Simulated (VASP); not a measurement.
# WSe2 (r_r1.a) in VASP: single point with r2SCAN+rVV10

Aim: the single point of WSe2 (r_r1.a) with r2SCAN+rVV10.

Everything below comes from runs of VASP 6.6.1. Logs are shortened: lines on timing, memory, paths and dates and some standing lists are left out, and cuts for length are marked.

## Step 1: The cell of the first run

The cell holds a slab with vacuum, 3 atoms: a = 3.330 Å, b = 3.330 Å, c = 21.560 Å, α = 90.00°, β = 90.00°, γ = 120.00°.

## Step 2: Single point, r2SCAN+rVV10

Input file POSCAR:

```
WSe2
1.0
    3.3303547932      0.0000000000      0.0000000000
   -1.6651773966      2.8841718545      0.0000000000
    0.0000000000      0.0000000000     21.5600000000
Se W
2 1
Direct
    0.6666666667      0.3333333333      0.3443496529
    0.6666666667      0.3333333333      0.4977918986
    0.3333333333      0.6666666667      0.4210240646
```

Input file INCAR.step1:

```
SYSTEM = WSe2
PREC = Accurate ; ENCUT = 440
ISMEAR = 0 ; SIGMA = 0.04
LREAL = .FALSE. ; LASPH = .TRUE.
NELM = 120 ; LDIPOL = .TRUE.
IDIPOL = 3 ; DIPOL = 0.5 0.5 0.421
NBANDS = 20 ; GGA = PE
ALGO = Normal ; EDIFF = 1E-5
LWAVE = .TRUE. ; LCHARG = .FALSE.
GGA_COMPAT = .FALSE. ; NELMDL = -8
```

Input file INCAR.step2:

```
SYSTEM = WSe2
PREC = Accurate ; ENCUT = 440
EDIFF = 1E-6 ; ISMEAR = 0
SIGMA = 0.04 ; LREAL = .FALSE.
LASPH = .TRUE. ; NELM = 120
ALGO = Normal ; ISIF = 2
LWAVE = .FALSE. ; LCHARG = .TRUE.
LDIPOL = .TRUE. ; IDIPOL = 3
DIPOL = 0.5 0.5 0.421 ; METAGGA = R2SCAN
LMIXTAU = .TRUE. ; LUSE_VDW = .TRUE.
IVDW_NL = 2 ; BPARAM = 11.95
CPARAM = 0.0093 ; LELF = .TRUE.
LVHAR = .TRUE. ; LVACPOTAV = .TRUE.
NBANDS = 20 ; ISTART = 1
GGA_COMPAT = .FALSE.
```

Input file KPOINTS:

```
Automatic mesh
0
G
  12 12 1
  0 0 0
```

Potentials or basis: VASP PAW PBE potentials, release 64 (Se, W_sv).

The run is started by

```console
$ cat potpaw_PBE.64/Se/POTCAR potpaw_PBE.64/W_sv/POTCAR > POTCAR
$ cp INCAR.step1 INCAR
$ mpirun -np 1 vasp_std > vasp.out
$ cp INCAR.step2 INCAR
$ mpirun -np 1 vasp_std > vasp.out
```

OUTCAR:

```text
SYSTEM = WSe2
   PREC = Accurate
   ENCUT = 440
   EDIFF = 1E-6
   ISMEAR = 0
   LREAL = .FALSE.
   LASPH = .TRUE.
   NELM = 120
   ISIF = 2
   METAGGA = R2SCAN
   IVDW_NL = 2
   BPARAM = 11.95
   ISTART = 1

 ion  position               nearest neighbor table
   1  0.667  0.333  0.344-   3 2.54   3 2.54   3 2.54
   2  0.667  0.333  0.498-   3 2.54   3 2.54   3 2.54
   3  0.333  0.667  0.421-   1 2.54   1 2.54   1 2.54   2 2.54   2 2.54   2 2.54

  LATTYP: Found a hexagonal cell.
 ALAT       =     3.3303547932
 C/A-ratio  =     6.4737847283

  Lattice vectors:

 A1 = (   3.3303547932,   0.0000000000,   0.0000000000)
 A2 = (  -1.6651773966,   2.8841718545,   0.0000000000)
 A3 = (   0.0000000000,   0.0000000000,  21.5600000000)

Analysis of symmetry for initial positions (statically):
=====================================================================
 Subroutine PRICEL returns:
 Original cell was already a primitive cell.

 Routine SETGRP: Setting up the symmetry group for a
 hexagonal supercell.

 Subroutine GETGRP returns: Found  6 space group operations
 (whereof  6 operations were pure point group operations)
 out of a pool of 24 trial point group operations.

The static configuration has the point symmetry C_3v.

Analysis of symmetry for dynamics (positions and initial velocities):
=====================================================================
 Subroutine PRICEL returns:
 Original cell was already a primitive cell.

 Routine SETGRP: Setting up the symmetry group for a
 hexagonal supercell.

 Subroutine GETGRP returns: Found  6 space group operations
 (whereof  6 operations were pure point group operations)
 out of a pool of 24 trial point group operations.

The dynamic configuration has the point symmetry C_3v.

 Subroutine INISYM returns: Found  6 space group operations
 (whereof  6 operations are pure point group operations),
 and found     1 'primitive' translations

----------------------------------------------------------------------------------------

                                     Primitive cell

  volume of cell :     207.0906

  direct lattice vectors                    reciprocal lattice vectors
     3.330354793  0.000000000  0.000000000     0.300268308  0.173359989  0.000000000
    -1.665177397  2.884171854  0.000000000     0.000000000  0.346719977  0.000000000
     0.000000000  0.000000000 21.560000000     0.000000000  0.000000000  0.046382189

  length of vectors
     3.330354793  3.330354793 21.560000000     0.346719977  0.346719977  0.046382189

  position of ions in fractional coordinates (direct lattice)
     0.666666667  0.333333333  0.344349653
     0.666666667  0.333333333  0.497791899
     0.333333333  0.666666667  0.421024065

  ion indices of the primitive-cell ions
   primitive index   ion index
                 1           1
                 2           2
                 3           3

----------------------------------------------------------------------------------------

 KPOINTS: Automatic mesh

Automatic generation of k-mesh.
 Grid dimensions read from file:
 generate k-points for:   12   12    1

 Generating k-lattice:

  Cartesian coordinates                     Fractional coordinates (reciprocal lattice)
     0.025022359  0.014446666  0.000000000     0.083333333  0.000000000  0.000000000
     0.000000000  0.028893331  0.000000000     0.000000000  0.083333333  0.000000000
     0.000000000  0.000000000  0.046382189     0.000000000  0.000000000  1.000000000

  Length of vectors
     0.028893331  0.028893331  0.046382189

  Shift w.r.t. Gamma in fractional coordinates (k-lattice)
     0.000000000  0.000000000  0.000000000

 Subroutine IBZKPT returns following result:
 ===========================================

 Found     19 irreducible k-points:

 Following reciprocal coordinates:
            Coordinates               Weight
  0.000000  0.000000  0.000000      1.000000
  0.083333  0.000000  0.000000      6.000000
  0.166667  0.000000  0.000000      6.000000
  0.250000  0.000000  0.000000      6.000000
  0.333333  0.000000  0.000000      6.000000
  0.416667  0.000000  0.000000      6.000000
[... 11 lines left out ...]
  0.333333  0.250000  0.000000     12.000000
  0.333333  0.333333  0.000000      2.000000
   k-points           NKPTS =     19   k-points in BZ     NKDIM =     19   number of bands    NBANDS=     20
   number of dos      NEDOS =    301   number of ions     NIONS =      3
   total plane-waves  NPLWV =  86400
   dimension x,y,z NGX =    24 NGY =   24 NGZ =  150
   dimension x,y,z NGXF=    48 NGYF=   48 NGZF=  300
   ions per type =               2   1
   NGX,Y,Z   is equivalent  to a cutoff of  11.98, 11.98, 11.57 a.u.
   NGXF,Y,Z  is equivalent  to a cutoff of  23.96, 23.96, 23.13 a.u.
 SYSTEM =  WSe2
   PREC   = accura    normal or accurate (medium, high low for compatibility)
   ISTART =      1    job   : 0-new  1-cont  2-samecut
   ICHARG =      0    charge: 1-file 2-atom 10-const
   ISPIN  =      1    spin polarized calculation?
   LNONCOLLINEAR =      F non collinear calculations
   LSORBIT =      F    spin-orbit coupling
   LASPH  =      T    aspherical Exc in radial PAW
   ENCUT  =  440.0 eV  32.34 Ry    5.69 a.u.   5.70  5.70 36.87*2*pi/ulx,y,z
   NELM   =    120;   NELMIN=  2; NELMDL=  0     # of ELM steps
   EDIFF  = 0.1E-05   stopping-criterion for ELM
   LREAL  =      F    real-space projection
   EDIFFG = 0.1E-04   stopping-criterion for IOM
   NSW    =      0    number of steps for IOM
   IBRION =     -1    ionic relax: 0-MD 1-quasi-New 2-CG
   NFREE  =      0    steps in history (QN), initial steepest desc. (CG)
   ISIF   =      2    stress and relaxation
   ISYM   =      2    0-nonsym 1-usesym 2-fastsym
   POTIM  = 0.5000    time-step for ionic-motion
   TEBEG  =    0.0;   TEEND  =   0.0 temperature during run
   PSTRESS=    0.0 pullay stress
   NELECT =      26.0000    total number of electrons
   NUPDOWN=      -1.0000    fix difference up-down
   EMIN   =  10.00;   EMAX   =-10.00  energy-range for DOS
   EFERMI =   0.00;   METHOD = LEGACY
   ISMEAR =     0;   SIGMA  =   0.04  broadening in eV -4-tet -1-fermi 0-gaus
   EFERMI_NEDOS =   21; number of points for ismear=-14 and -15
   IALGO  =     38    algorithm
   IMIX   =      4    mixing-type and parameters
     AMIX     =   0.40;   BMIX     =  1.00
     AMIX_MAG =   1.60;   BMIX_MAG =  1.00
  volume/ion in A,a.u.               =      69.03       465.84
  Fermi-wavevector in a.u.,A,eV,Ry     =   0.819746  1.549095  9.142884  0.671983
  Thomas-Fermi vector in A             =   1.930605
   LORBIT       =      0    0 simple, 1 ext, 2 COOP (PROOUT), +10 PAW based schemes
   METAGGA = R2SCAN    functional components
   LHFCALC =     F    Hartree Fock is set to
   AEXX    =    0.0000 exact exchange contribution
   IVDW_NL    =     2    kernel type
   BPARAM     =11.9500
   IVDW    =     0    specifies the selected vdW correction
   LEPSILON=     F    determine dielectric tensor
   LRPA    =     F    only Hartree local field effects (RPA)
 non-spin polarized calculation
 Gauss-broadening in eV      SIGMA  =   0.04
  energy-cutoff  :      440.00
  volume of cell :      207.09
 maximum number of plane-waves:      4369
 NGX is ok and might be reduce to    24
   NGX = 11   NGY = 11   NGZ = 73

 number of electron      25.9999998 magnetization

 dipolmoment           0.000000      0.000000     -0.000084 electrons x Angstroem

 Free energy of the ion-electron system (eV)
  ---------------------------------------------------
  ext. energy  EPLUGINS =         0.00000000
  ---------------------------------------------------
  free energy    TOTEN  =       -81.05969971 eV

  energy without entropy =      -81.05969971  energy(sigma->0) =      -81.05969971

 E-fermi :  -1.9429     XC(G=0):  -3.7305

 val. band max:       -2.1128814296   @ k =   0.3333   0.3333   0.0000
 cond. band min:      -0.5327906132   @ k =   0.3333   0.3333   0.0000
 fundamental gap:      1.5800908164
 Fermi energy:        -1.9428611765

 k-point     1 :       0.0000    0.0000    0.0000
  band No.  band energies     occupation
      1     -78.1165      2.00000
      2     -41.6847      2.00000
      3     -41.5974      2.00000
      4     -41.5974      2.00000
      5     -17.4627      2.00000
      6     -16.0826      2.00000
[... 12 lines left out ...]
     19       3.2748      0.00000
     20       3.4575      0.00000

 k-point     2 :       0.0833    0.0000    0.0000
  band No.  band energies     occupation
      1     -78.1158      2.00000
      2     -41.6818      2.00000
      3     -41.6123      2.00000
      4     -41.6009      2.00000
      5     -17.3578      2.00000
      6     -16.0326      2.00000
[... 12 lines left out ...]
     19       3.4080      0.00000
     20       3.7037      0.00000

 k-point     3 :       0.1667    0.0000    0.0000
  band No.  band energies     occupation
      1     -78.1140      2.00000
      2     -41.6739      2.00000
      3     -41.6531      2.00000
      4     -41.6104      2.00000
      5     -17.0579      2.00000
      6     -15.8902      2.00000
[... 12 lines left out ...]
     19       3.7893      0.00000
     20       4.2032      0.00000

 k-point     4 :       0.2500    0.0000    0.0000
  band No.  band energies     occupation
      1     -78.1115      2.00000
      2     -41.7082      2.00000
      3     -41.6630      2.00000
      4     -41.6235      2.00000
      5     -16.6087      2.00000
      6     -15.6794      2.00000
[... 314 lines left out ...]
 k-point    18 :       0.3333    0.2500    0.0000
  band No.  band energies     occupation
      1     -78.1056      2.00000
      2     -41.7793      2.00000
      3     -41.7127      2.00000
      4     -41.6371      2.00000
      5     -15.2831      2.00000
      6     -15.0621      2.00000
[... 12 lines left out ...]
     19       5.3382      0.00000
     20       6.8754      0.00000

 k-point    19 :       0.3333    0.3333    0.0000
  band No.  band energies     occupation
      1     -78.1052      2.00000
      2     -41.7626      2.00000
      3     -41.7385      2.00000
      4     -41.6357      2.00000
      5     -15.1974      2.00000
      6     -15.0185      2.00000
[... 12 lines left out ...]
     19       4.5881      0.00000
     20       7.1604      0.00000

------------------------ aborting loop because EDIFF is reached ----------------------------------------

  FORCE on cell =-STRESS in cart. coord.  units (eV):
  Direction    XX          YY          ZZ          XY          YZ          ZX
  --------------------------------------------------------------------------------------
  -------------------------------------------------------------------------------------
  Total       -0.6484714     -0.6484714      0.1952469     -0.0000000      0.0000000      0.0000000
  in kB       -5.0169641     -5.0169641      1.5105470     -0.0000000      0.0000000      0.0000000
  external PRESSURE =      -2.8411270 kB  Pullay stress =       0.0000000 kB

 VOLUME and BASIS-vectors are now :
 -----------------------------------------------------------------------------
  energy-cutoff  :      440.00
  volume of cell :      207.09
      direct lattice vectors                 reciprocal lattice vectors
     3.330354793  0.000000000  0.000000000     0.300268308  0.173359989  0.000000000
    -1.665177397  2.884171854  0.000000000     0.000000000  0.346719977  0.000000000
     0.000000000  0.000000000 21.560000000     0.000000000  0.000000000  0.046382189

 POSITION                                       TOTAL-FORCE (eV/Angst)
 -----------------------------------------------------------------------------------
      1.66518      0.96139      7.42418        -0.000000      0.000000     -0.081653
      1.66518      0.96139     10.73239         0.000000      0.000000      0.051720
     -0.00000      1.92278      9.07728        -0.000000      0.000000      0.029933
 -----------------------------------------------------------------------------------
    total drift:                                0.000001     -0.000000      0.000162

  FREE ENERGIE OF THE ION-ELECTRON SYSTEM (eV)
  ---------------------------------------------------
  free  energy   TOTEN  =       -81.0596997135 eV

  energy  without entropy=      -81.0596997135  energy(sigma->0) =      -81.05969971

 vacuum level on the upper side and lower side of the slab         3.271         3.272
```

Wall time 21 min (1 thread of AMD EPYC 7R13, shared host); peak memory 0.61 GiB.

What came out:

```yaml
Free_energy: -81.0597 eV
Largest_force: 0.082 eV/Å
Band_gap_on_the_k_mesh: 1.58 eV, direct
```

Forces on the atoms (eV/Å):
```
Se   0.000  0.000 -0.082
Se   0.000  0.000  0.052
W    0.000  0.000  0.030
```

Levels at points of the mesh, in eV from the valence-band top:
```csv
k point,band 11,band 12,band 13,band 14,band 15,band 16
"(0.00, 0.00, 0.00)",-1.42,-1.42,-0.19,3.06,3.06,3.26
"(0.50, 0.00, 0.00)",-2.17,-1.14,-1.00,2.45,2.86,4.05
```

Caveat: the PAW data sets were made with another functional, which shifts forces and pressure a little; spin-orbit coupling is left out, which moves the levels of the heavy elements.
